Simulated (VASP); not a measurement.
Cu, 8 atoms in the cell. Symmetry: Pmmn, No. 59, orthorhombic system. The conventional cell has a = 2.720 Å, b = 2.890 Å, c = 12.561 Å, α = 90.00°, β = 90.00°, γ = 90.00°. Cu (site symmetry mm2) has 13 Cu at 2.45 to 3.15 Å within 3.2 Å. Within 3.2 Å of Cu (site symmetry mm2) lie 14 Cu at 2.45 to 2.89 Å. Cu (site symmetry mm2) has 13 Cu at 2.45 to 2.89 Å within 3.2 Å. Cu (site symmetry mm2) has 14 Cu at 2.45 to 2.89 Å within 3.2 Å.  This cell differs from its parent crystal: the distance across one plane changed.

- Program: VASP 6.6.1
- Task: single point
- Functional: PBEsol
- Potentials or basis: VASP PAW PBE potentials, release 64 (Cu)
- Cutoff: 520 eV
- k mesh: 21 × 20 × 5
- Occupations: gaussian, width 0.15 eV
- Spin: no spin polarisation
- Dipole correction: no
- Further INCAR settings: ALGO = Fast; EDIFF = 1e-07; NBANDS = 54

Potentials or basis: VASP PAW PBE potentials, release 64 (Cu).

Command:

```console
$ cat potpaw_PBE.64/Cu/POTCAR > POTCAR
$ mpirun -np 4 vasp_std > vasp.out
```

Hardware: 4 MPI ranks on Oxide Virtual Turin-like Processor, with other jobs on the host.

How long does it take, and how much memory?

Wall time 11 min on 4 MPI ranks on Oxide Virtual Turin-like Processor, with other jobs on the host, peak memory 1.2 GiB a rank. Counts: scf iterations 20, k points 363.
